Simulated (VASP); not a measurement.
# MgS (F-43m) in VASP: single point with PBEsol

Aim: the single point of MgS with PBEsol.

All numbers are computed with VASP 6.6.1; they aren't measurements. Logs are shortened: lines on timing, memory, paths and dates and some standing lists are left out, and cuts for length are marked.

## 1. The cell of the first run

Symmetry: F-43m, No. 216, cubic system. Conventional cell: a = 5.652 Å, b = 5.652 Å, c = 5.652 Å, α = 90.00°, β = 90.00°, γ = 90.00°. Mg (site symmetry -43m) has 4 S at 2.45 Å within 3.2 Å. Within 3.2 Å of S (site symmetry -43m) lie 4 Mg at 2.45 Å.

## 2. Single point, PBEsol

File INCAR:

```
SYSTEM = MgS
PREC = Accurate ; ENCUT = 600
EDIFF = 1E-6 ; ISMEAR = 0
SIGMA = 0.02 ; LREAL = .False.
LASPH = .True. ; NELM = 120
ALGO = Normal ; ISIF = 2
LWAVE = .False. ; LCHARG = .False.
GGA = PS ; NBANDS = 16
GGA_COMPAT = .False.
```

File KPOINTS:

```
regular mesh
0
Gamma
  6 4 6
  0 0 0
```

File POSCAR:

```
MgS
1.0
    3.9962471987      0.0000000000      0.0000000000
    0.0000000000      5.6515469718      0.0000000000
    0.0000000000      0.0000000000      3.9962472064
Mg S
2 2
Direct
    0.0000000000      0.0000000000      0.0000000000
    0.5000000000      0.5000000000      0.4999970000
    0.5000000000      0.2500000000      0.0000000000
    0.0000000000      0.7500000000      0.4999970000
```

Potentials or basis: VASP PAW PBE potentials, release 64 (Mg, S).

Run with:

```
> cat potpaw_PBE.64/Mg/POTCAR potpaw_PBE.64/S/POTCAR > POTCAR
> mpirun -np 1 vasp_std > vasp.out
```

OUTCAR:

```text
SYSTEM = MgS
   PREC = Accurate
   ENCUT = 600
   EDIFF = 1E-6
   ISMEAR = 0
   LREAL = .False.
   LASPH = .True.
   NELM = 120
   ISIF = 2
   GGA = PS

 ion  position               nearest neighbor table
   1  0.000  0.000  0.000-   4 2.45   3 2.45   3 2.45   4 2.45
   2  0.500  0.500  0.500-   3 2.45   4 2.45   4 2.45   3 2.45
   3  0.500  0.250  0.000-   2 2.45   1 2.45   1 2.45   2 2.45
   4  0.000  0.750  0.500-   1 2.45   2 2.45   2 2.45   1 2.45

  LATTYP: Found a simple tetragonal cell.
 ALAT       =     3.9962471987
 C/A-ratio  =     1.4142135586

  Lattice vectors:

 A1 = (  -3.9962471987,   0.0000000000,   0.0000000000)
 A2 = (   0.0000000000,   0.0000000000,   3.9962472064)
 A3 = (   0.0000000000,   5.6515469718,   0.0000000000)

Analysis of symmetry for initial positions (statically):
=====================================================================
 Subroutine PRICEL returns following result:

  LATTYP: Found a face centered cubic cell.
 ALAT       =     5.6515554595

  Lattice vectors:

 A1 = (  -1.9981235994,   2.8257734859,   1.9981355919)
 A2 = (   0.0000000000,   0.0000000000,   3.9962472064)
 A3 = (   1.9981235994,   2.8257734859,   1.9981116145)

   2 primitive cells build up your supercell.

 Routine SETGRP: Setting up the symmetry group for a
 simple tetragonal supercell.

 Subroutine GETGRP returns: Found  8 space group operations
 (whereof  8 operations were pure point group operations)
 out of a pool of 16 trial point group operations.

The static configuration has the point symmetry D_2d.

Analysis of symmetry for dynamics (positions and initial velocities):
=====================================================================
 Subroutine PRICEL returns following result:

  LATTYP: Found a face centered cubic cell.
 ALAT       =     5.6515554595

  Lattice vectors:

 A1 = (  -1.9981235994,   2.8257734859,   1.9981355919)
 A2 = (   0.0000000000,   0.0000000000,   3.9962472064)
 A3 = (   1.9981235994,   2.8257734859,   1.9981116145)

   2 primitive cells build up your supercell.

 Routine SETGRP: Setting up the symmetry group for a
 simple tetragonal supercell.

 Subroutine GETGRP returns: Found  8 space group operations
 (whereof  8 operations were pure point group operations)
 out of a pool of 16 trial point group operations.

[... 99 lines left out ...]
   NELM   =    120;   NELMIN=  2; NELMDL= -5     # of ELM steps
   EDIFF  = 0.1E-05   stopping-criterion for ELM
   LREAL  =      F    real-space projection
   EDIFFG = 0.1E-04   stopping-criterion for IOM
   NSW    =      0    number of steps for IOM
   IBRION =     -1    ionic relax: 0-MD 1-quasi-New 2-CG
   NFREE  =      0    steps in history (QN), initial steepest desc. (CG)
   ISIF   =      2    stress and relaxation
   ISYM   =      2    0-nonsym 1-usesym 2-fastsym
   POTIM  = 0.5000    time-step for ionic-motion
   TEBEG  =    0.0;   TEEND  =   0.0 temperature during run
   PSTRESS=    0.0 pullay stress
   NELECT =      16.0000    total number of electrons
   NUPDOWN=      -1.0000    fix difference up-down
   EMIN   =  10.00;   EMAX   =-10.00  energy-range for DOS
   EFERMI =   0.00;   METHOD = LEGACY
   ISMEAR =     0;   SIGMA  =   0.02  broadening in eV -4-tet -1-fermi 0-gaus
   EFERMI_NEDOS =   21; number of points for ismear=-14 and -15
   IALGO  =     38    algorithm
   IMIX   =      4    mixing-type and parameters
     AMIX     =   0.40;   BMIX     =  1.00
     AMIX_MAG =   1.60;   BMIX_MAG =  1.00
  volume/ion in A,a.u.               =      22.56       152.27
  Fermi-wavevector in a.u.,A,eV,Ry     =   0.919653  1.737893 11.507294  0.845762
  Thomas-Fermi vector in A             =   2.044871
   LORBIT       =      0    0 simple, 1 ext, 2 COOP (PROOUT), +10 PAW based schemes
   GGA     = PS    functional components
   LHFCALC =     F    Hartree Fock is set to
   AEXX    =    0.0000 exact exchange contribution
   IVDW    =     0    specifies the selected vdW correction
   LEPSILON=     F    determine dielectric tensor
   LRPA    =     F    only Hartree local field effects (RPA)
 non-spin polarized calculation
 Gauss-broadening in eV      SIGMA  =   0.02
  energy-cutoff  :      600.00
  volume of cell :       90.26
 maximum number of plane-waves:      3080
 NGX is ok and might be reduce to    32

 number of electron      16.0000001 magnetization

 Free energy of the ion-electron system (eV)
  ---------------------------------------------------
  ext. energy  EPLUGINS =         0.00000000
  ---------------------------------------------------
  free energy    TOTEN  =       -17.83575904 eV

  energy without entropy =      -17.83575904  energy(sigma->0) =      -17.83575904

 E-fermi :   1.1603     XC(G=0):  -8.5978

 val. band max:        1.0353329546   @ k =   0.0000   0.0000   0.0000
 cond. band min:       4.3581500301   @ k =   0.0000   0.0000   0.0000
 fundamental gap:      3.3228170755
 Fermi energy:         1.1603190957

 k-point     1 :       0.0000    0.0000    0.0000
  band No.  band energies     occupation
      1     -10.2520      2.00000
      2      -9.3239      2.00000
      3      -1.8321      2.00000
      4      -0.0200      2.00000
      5      -0.0200      2.00000
      6       1.0353      2.00000
[... 433 lines left out ...]
      3      -1.4174      2.00000
      4      -1.4141      2.00000
      5      -1.0026      2.00000
      6      -0.1108      2.00000
[... 8 lines left out ...]
     15      10.6451      0.00000
     16      11.0753      0.00000

 [... further k-points ...]

------------------------ aborting loop because EDIFF is reached ----------------------------------------

  FORCE on cell =-STRESS in cart. coord.  units (eV):
  Direction    XX          YY          ZZ          XY          YZ          ZX
  --------------------------------------------------------------------------------------
  -------------------------------------------------------------------------------------
  Total       -0.0316776     -0.0360678     -0.0316776      0.0000000      0.0000000      0.0000000
  in kB       -0.5623299     -0.6402629     -0.5623299      0.0000000      0.0000000      0.0000000
  external PRESSURE =      -0.5883076 kB  Pullay stress =       0.0000000 kB

 VOLUME and BASIS-vectors are now :
 -----------------------------------------------------------------------------
  energy-cutoff  :      600.00
  volume of cell :       90.26
      direct lattice vectors                 reciprocal lattice vectors
     3.996247199  0.000000000  0.000000000     0.250234770  0.000000000  0.000000000
     0.000000000  5.651546972  0.000000000     0.000000000  0.176942703  0.000000000
     0.000000000  0.000000000  3.996247206     0.000000000  0.000000000  0.250234770

 POSITION                                       TOTAL-FORCE (eV/Angst)
 -----------------------------------------------------------------------------------
      0.00000      0.00000      0.00000         0.000000     -0.000000     -0.000000
      1.99812      2.82577      1.99811        -0.000000     -0.000000     -0.000000
      1.99812      1.41289      0.00000         0.000000      0.000000     -0.000000
      0.00000      4.23866      1.99811        -0.000000      0.000000      0.000000
 -----------------------------------------------------------------------------------
    total drift:                                0.000000      0.000000      0.006771

  FREE ENERGIE OF THE ION-ELECTRON SYSTEM (eV)
  ---------------------------------------------------
  free  energy   TOTEN  =       -17.8357590437 eV

  energy  without entropy=      -17.8357590437  energy(sigma->0) =      -17.83575904
```

OSZICAR:

```text
N       E                     dE             d eps       ncg     rms          rms(c)
DAV:   1     0.674207591320E+02    0.67421E+02   -0.66763E+03   960   0.916E+02
DAV:   2    -0.122934363884E+02   -0.79714E+02   -0.73063E+02  1392   0.143E+02
DAV:   3    -0.187235009737E+02   -0.64301E+01   -0.64035E+01  1328   0.442E+01
DAV:   4    -0.188015722132E+02   -0.78071E-01   -0.78060E-01  1144   0.591E+00
DAV:   5    -0.188029405116E+02   -0.13683E-02   -0.13682E-02  1312   0.798E-01    0.530E+00
DAV:   6    -0.179111564150E+02    0.89178E+00   -0.13230E+00   984   0.528E+00    0.387E+00
DAV:   7    -0.178329597853E+02    0.78197E-01   -0.32501E-01  1096   0.265E+00    0.278E+00
DAV:   8    -0.178378789986E+02   -0.49192E-02   -0.28698E-02  1024   0.109E+00    0.166E+00
DAV:   9    -0.178355788318E+02    0.23002E-02   -0.37971E-03  1144   0.389E-01    0.417E-01
DAV:  10    -0.178357403921E+02   -0.16156E-03   -0.94299E-04  1160   0.140E-01    0.243E-02
DAV:  11    -0.178357604549E+02   -0.20063E-04   -0.32908E-05  1120   0.321E-02    0.721E-02
DAV:  12    -0.178357588880E+02    0.15670E-05   -0.62178E-06  1192   0.126E-02    0.129E-02
DAV:  13    -0.178357590437E+02   -0.15575E-06   -0.31583E-07   840   0.326E-03
   1 F= -.17835759E+02 E0= -.17835759E+02  d E =-.255264E-20
```

It took 47 s on 1 thread of Intel Xeon (Emerald Rapids), shared host; peak memory 0.23 GiB.

Results:

```
Free energy            : -17.8358 eV
Pressure               : -0.1 GPa
Band gap on the k mesh : 3.32 eV
```

Caveat: the PAW data sets were made with another functional, which shifts forces and pressure a little. A k mesh can miss the band edges.
